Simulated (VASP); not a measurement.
Set up this calculation in VASP 6.6.1, as the native input.

* Task: single point
* Functional: PBE
* Potentials or basis: VASP PAW PBE potentials, release 64 (Ti_sv, Si)
* Cutoff: 500 eV
* k mesh: 7 × 7 × 10
* Occupations: fermi-dirac, width 0.05 eV
* Spin: no spin polarisation
* Dipole correction: no
* Further INCAR settings: ALGO = Normal; EDIFF = 1e-06; NBANDS = 17

The structure of TiSi2 lies in POSCAR:

```
TiSi2
1.0
    4.3825566500      0.0000000000      0.0000000000
   -2.1912783250      3.7954053924      0.0000000000
    0.0000000000      0.0000000000      2.5494637429
Ti Si
1 2
Direct
    0.0000000000      0.0000000000      0.0000000000
    0.3333333333      0.6666666667      0.5000000000
    0.6666666667      0.3333333333      0.5000000000
```

These files were run (other wordings do the same):

INCAR

```
ALGO = Normal
EDIFF = 1E-6
ENCUT = 500
GGA = PE
GGA_COMPAT = F
ISIF = 2
ISMEAR = -1
LASPH = T
LCHARG = F
LREAL = F
LWAVE = F
NBANDS = 17
NELM = 120
PREC = Accurate
SIGMA = 0.05
```

KPOINTS

```
k-points
0
Gamma
  7 7 10
```

Potentials or basis: VASP PAW PBE potentials, release 64 (Ti_sv, Si).

Launch:

```bash
$ cat potpaw_PBE.64/Ti_sv/POTCAR potpaw_PBE.64/Si/POTCAR > POTCAR
$ mpirun -np 1 vasp_std > vasp.out
```

It gave:

The pressure is -0.1 GPa. The band gap on the k mesh is zero (bands 10 and 11 overlap by 2.66 eV).

Run time: 19 s on 1 thread of Intel Xeon 8481C, with other jobs on the host, peak memory 0.17 GiB.
